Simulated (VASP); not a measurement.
Crystal: Hf3Au.

```
Hf Au
1.0
     4.35065    0.00000    0.00000
     0.00000    4.35065    0.00000
     0.00000    0.00000    4.35065
Hf Au
3 1
Cartesian
  2.1753 0.0000 0.0000
  0.0000 2.1753 0.0000
  0.0000 0.0000 2.1753
  2.1753 2.1753 2.1753
```

```yaml
Program: VASP 6.6.1
Task: relaxation of cell and atoms
Functional: PBEsol
Dispersion: D3(BJ)
Potentials_or_basis: VASP PAW PBE potentials, release 64 (Hf_pv, Au)
Cutoff: 500 eV
k_mesh: 6 × 6 × 6
Occupations: fermi-dirac, width 0.1 eV
Spin: no spin polarisation
```

At the start: pressure -10.2 GPa; volume 20.59 Å³/atom.

Q: How do energy, volume and symmetry change on relaxing?

A: Over 4 steps the energy falls by 55.1 meV/atom and the volume is 18.97 Å³/atom (-7.8 %); space group Pm-3m (No. 221, to 0.1 Å) before and after.

The path:
```
step  energy change (eV)  largest force (eV/Å)  pressure (GPa)  volume (Å³)
   1              0.0000                0.0000          -10.16        82.35
   2              0.2587                0.0000           20.79        67.75
   3             -0.2203                0.0000           -0.35        76.05
   4             -0.2205                0.0000           -0.04        75.89
```

Final structure:
```
Hf Au
1.0
     4.23379    0.00000    0.00000
     0.00000    4.23379    0.00000
     0.00000    0.00000    4.23379
Hf Au
3 1
Direct
  0.50000 0.00000 0.00000
  0.00000 0.50000 0.00000
  0.00000 0.00000 0.50000
  0.50000 0.50000 0.50000
```

Caveat: the PAW data sets were made with another functional, which shifts forces and pressure a little.

Timing: the PBEsol+D3(BJ) cell relaxation behind this (4 atoms in its input) needed 72 s of wall time on one MPI rank of Intel Xeon 8481C. The command was `mpirun -np 1 vasp_std > vasp.out`. The host was shared with other jobs, which can slow a run.
